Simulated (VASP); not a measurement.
Wanted: the native input for a VASP 6.6.1 run.

| Property | Result |
| --- | --- |
| Task | single point |
| Functional | PBEsol |
| Potentials or basis | VASP PAW PBE potentials, release 64 (Pb_d, S) |
| Cutoff | 400 eV |
| k mesh | 8 × 8 × 6 |
| Occupations | gaussian, width 0.02 eV |
| Spin | no spin polarisation |
| Dipole correction | no |
| k mesh for the DOS | 12 × 12 × 9 |
| Occupations for the DOS | tetrahedron |
| Further INCAR settings | ALGO = Normal; EDIFF = 1e-06 |

The system is PbS.

```
CELL_PARAMETERS angstrom
2.05546 -5.81712 0.00000
2.05546 5.81712 0.00000
0.00000 0.00000 4.26841
ATOMIC_POSITIONS crystal
Pb 0.87305 0.12695 0.75000
Pb 0.12695 0.87305 0.25000
S 0.64059 0.35941 0.75000
S 0.35941 0.64059 0.25000
```

These files were run (other wordings do the same):

POSCAR

```
PbS
1.0
    2.0554605751     -5.8171216217      0.0000000000
    2.0554605751      5.8171216217      0.0000000000
    0.0000000000      0.0000000000      4.2684057435
Pb S
2 2
Direct
    0.8730525374      0.1269474626      0.7500000000
    0.1269474626      0.8730525374      0.2500000000
    0.6405897530      0.3594102470      0.7500000000
    0.3594102470      0.6405897530      0.2500000000
```

INCAR.step1

```
SYSTEM = PbS
PREC = Accurate
ENCUT = 400
EDIFF = 1E-6
ISMEAR = 0
SIGMA = 0.02
LREAL = .FALSE.
LASPH = .TRUE.
NELM = 120
ALGO = Normal
ISIF = 2
LWAVE = .FALSE.
LCHARG = .TRUE.
GGA = PS
NBANDS = 28
GGA_COMPAT = .FALSE.
NEDOS = 2001
LORBIT = 11
```

KPOINTS.step1

```
regular mesh
0
G
  8 8 6
  0 0 0
```

INCAR.step2

```
SYSTEM = PbS
PREC = Accurate
ENCUT = 400
EDIFF = 1E-6
ISMEAR = -5
SIGMA = 0.02
LREAL = .FALSE.
LASPH = .TRUE.
NELM = 120
ALGO = Normal
ISIF = 2
LWAVE = .FALSE.
LCHARG = .FALSE.
GGA = PS
LORBIT = 11
NEDOS = 1001
ICHARG = 11
GGA_COMPAT = .FALSE.
```

KPOINTS.step2

```
regular mesh
0
G
  12 12 9
  0 0 0
```

Potentials or basis: VASP PAW PBE potentials, release 64 (Pb_d, S).

Launch:

```bash
$ cat potpaw_PBE.64/Pb_d/POTCAR potpaw_PBE.64/S/POTCAR > POTCAR
$ cp INCAR.step1 INCAR
$ cp KPOINTS.step1 KPOINTS
$ mpirun -np 1 vasp_std > vasp.out
$ cp INCAR.step2 INCAR
$ cp KPOINTS.step2 KPOINTS
$ mpirun -np 1 vasp_std > vasp.out
```

Results of the run:

```yaml
Valence_electrons_inside_the_program's_atomic_spheres: Pb 11.85; S 3.66
```

Wall time 6.5 min on 1 thread of Oxide Virtual Turin-like Processor (shared host), peak memory 0.38 GiB.
